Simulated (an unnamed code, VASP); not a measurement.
# Cu in VASP and in the unnamed code

```
Cu
1.0
     2.51960    0.00000    0.00000
     0.00000    3.56325    0.00000
     0.00000    0.00000   26.87210
Cu
5
Cartesian
  0.0000 0.0000 11.0000
  1.2598 1.7816 12.1419
  0.0000 0.0000 13.4360
  1.2598 1.7816 14.7302
  0.0000 0.0000 15.8721
```

Alike in both runs: task single point; functional PBEsol; k mesh 16 × 12 × 1; occupations fermi-dirac, width 0.1 eV; no spin polarisation.

|  | VASP | unnamed code |
| --- | --- | --- |
| version | VASP 6.6.1 | unnamed code |
| potentials or method | VASP PAW PBE potentials, release 64 (Cu), cutoff 520 eV | all-electron LAPW, scalar-relativistic |

The unnamed code gave:

- rms of the force components (eV/Å): 0.001

Problem. Estimate VASP's values.

Solution. rms of the force components (eV/Å): 0.014.

VASP's potentials were made for PBE, not for PBEsol. Atom by atom the forces differ by 0.014 eV/Å (rms over components). The unnamed code ran all-electron here, and VASP with PAW potentials.

How long it took:

- unnamed code: 247 s of wall time on 2 threads of an Intel Xeon Platinum 8488C (Sapphire Rapids), started by `dft run input.yaml --threads 2 --pin off --max-ram 4096MiB --backend cpu --events-out ev --progress --plain --runs-dir out`.

Each run was timed once on a host shared with other jobs, which can slow it. A time includes anything else that the run computed. The unnamed code was a development build. These times show the scale of the cost.
